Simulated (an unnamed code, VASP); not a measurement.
## Ca: VASP beside the unnamed code

The input POSCAR:

```
Ca
1.0
    6.3343855663      0.0000000000      0.0000000000
   -3.1671927832      5.4857388178      0.0000000000
    0.0000000000      0.0000000000      3.7644238682
Ca
3
Direct
    0.0000000000      0.0000000000      0.0000000000
    0.3333333333      0.6666666667      0.5000000000
    0.6666666667      0.3333333333      0.5000000000
```

INCAR.step1

```
PREC     = Accurate       # precision mode
ENCUT    = 550            # plane-wave cutoff, eV
ISMEAR   = -1             # smearing method
SIGMA    = 0.1            # smearing width, eV
LREAL    = False          # projectors in reciprocal space
LASPH    = True           # aspherical terms in the spheres
NELM     = 120            # most SCF steps
NBANDS   = 22             # bands
GGA      = PE             # functional
ALGO     = Normal         # electronic algorithm
EDIFF    = 1E-5           # SCF threshold, eV
LWAVE    = True           # write WAVECAR
LCHARG   = False          # write CHGCAR
GGA_COMPAT= False
```

File INCAR.step2:

```
PREC     = Accurate       # precision mode
ENCUT    = 550            # plane-wave cutoff, eV
EDIFF    = 1E-6           # SCF threshold, eV
ISMEAR   = -1             # smearing method
SIGMA    = 0.1            # smearing width, eV
LREAL    = False          # projectors in reciprocal space
LASPH    = True           # aspherical terms in the spheres
NELM     = 120            # most SCF steps
ALGO     = Normal         # electronic algorithm
ISIF     = 2              # what is computed and relaxed
LWAVE    = False          # write WAVECAR
LCHARG   = False          # write CHGCAR
METAGGA  = R2SCAN         # meta-GGA
LMIXTAU  = True         
NBANDS   = 22             # bands
ISTART   = 1            
GGA_COMPAT= False
```

KPOINTS

```
Automatic mesh
0
Gamma
  7 7 10
```

Input for the unnamed code:

```yaml
crystal:
  lattice:
    - [6.3343855663, 0.0, 0.0]
    - [-3.1671927832, 5.4857388178, 0.0]
    - [0.0, 0.0, 3.7644238682]
  atoms:
    - { symbol: Ca, position: [0.0, 0.0, 0.0] }
    - { symbol: Ca, position: [0.3333333333, 0.6666666667, 0.5] }
    - { symbol: Ca, position: [0.6666666667, 0.3333333333, 0.5] }
hamiltonian:
  xc: r2scan
  pseudopotentials:
    kind: paw
    paw:
      Ca: "pseudopotentials/Ca.paw"
basis:
  ecutwfc: 500
  fft_grid_basis: typed
kpoints:
  mp_grid: { grid: [7, 7, 10], shift: [0, 0, 0] }
magnetization:
  spin_polarized: false
scf:
  occupations: { method: fermi_dirac, width: 0.1 }
  lower_state_search: "off"
output:
  stress: true
```

Alike in both runs: task single point; functional r2SCAN; k mesh 7 × 7 × 10; occupations fermi-dirac, width 0.1 eV; no spin polarisation.

|  | VASP | unnamed code |
| --- | --- | --- |
| version | VASP 6.6.1 | unnamed code |
| potentials or method | VASP PAW PBE potentials, release 64 (Ca_sv) | plane waves (500 eV) with PAW, scalar-relativistic |
| plane-wave cutoff (eV) | 550 | 500 |
| valence electrons in the cell | 30 | 30 |

VASP gave:

* pressure (GPa): 0.1
* traceless stress, the component that is largest in VASP (GPa): 0.08

Problem. Which values does the unnamed code return?

Solution. Pressure (GPa): 0.0; traceless stress, the component that is largest in VASP (GPa): 0.08.

VASP's potentials were made for PBE, not for r2SCAN.

Cost of the runs:

|  | VASP | unnamed code |
| --- | --- | --- |
| wall time | not given | 28 s |
| run on | 1 core | 1 thread |
| processor | virtual AMD Turin | Intel Xeon Platinum 8259CL (Skylake/Cascade Lake) |
| launch command | `mpirun -np 1 vasp_std > vasp.out` | `dft run input.yaml --threads 1 --pin off --max-ram 3584MiB --backend cpu --events-out ev --progress --plain --runs-dir out` |

Each time is that of a single run on a shared host, so it is rough. A run may also have computed things that aren't shown. The unnamed code was a development build. These times show the scale of the cost.
